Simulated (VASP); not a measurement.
Set up this calculation in VASP 6.6.1, as the native input.

```
Task                   : single point
Functional             : PBE
Potentials or basis    : VASP PAW PBE potentials, release 64 (La, O)
Cutoff                 : 520 eV
k mesh                 : 8 × 8 × 8
Occupations            : fermi-dirac, width 0.0612256 eV
Spin                   : no spin polarisation
Dipole correction      : no
Further INCAR settings : ALGO = Normal; EDIFF = 1e-07; NBANDS = 22
```

The structure of LaO3 (ReO3 type) lies in POSCAR:

```
LaO3
1.0
    4.4610834789      0.0000000000      0.0000000000
    0.0000000000      4.4610834789      0.0000000000
    0.0000000000      0.0000000000      4.4610834789
La O
1 3
Direct
    0.0000000000      0.0000000000      0.0000000000
    0.5000000000      0.0000000000      0.0000000000
    0.0000000000      0.5000000000      0.0000000000
    0.0000000000      0.0000000000      0.5000000000
```

One way to write it, as run:

INCAR

```
ALGO     = Normal         # electronic algorithm
EDIFF    = 1E-7           # SCF threshold, eV
ENCUT    = 520            # plane-wave cutoff, eV
GGA      = PE             # functional
ISIF     = 2              # what is computed and relaxed
ISMEAR   = -1             # smearing method
LASPH    = True           # aspherical terms in the spheres
LCHARG   = True           # write CHGCAR
LELF     = True           # ELF
LREAL    = False          # projectors in reciprocal space
LVHAR    = True         
LWAVE    = False          # write WAVECAR
NBANDS   = 22             # bands
NELM     = 60             # most SCF steps
PREC     = Accurate       # precision mode
SIGMA    = 0.06122561905347299 # smearing width, eV
```

KPOINTS

```
k-points
0
Gamma
  8 8 8
```

Potentials or basis: VASP PAW PBE potentials, release 64 (La, O).

Run with:

```sh
$ cat potpaw_PBE.64/La/POTCAR potpaw_PBE.64/O/POTCAR > POTCAR
$ mpirun -np 1 vasp_std > vasp.out
```

Results of the run:

The pressure is -0.2 GPa.

Caveat: an odd number of electrons without spin polarisation forces a metal; a magnetic or distorted state may lie lower.

Run time: 68 s on 1 thread of Intel(R) Xeon(R) Platinum 8259CL CPU @ 2.50GHz (Skylake/Cascade Lake), on a shared host, peak memory 0.25 GiB.
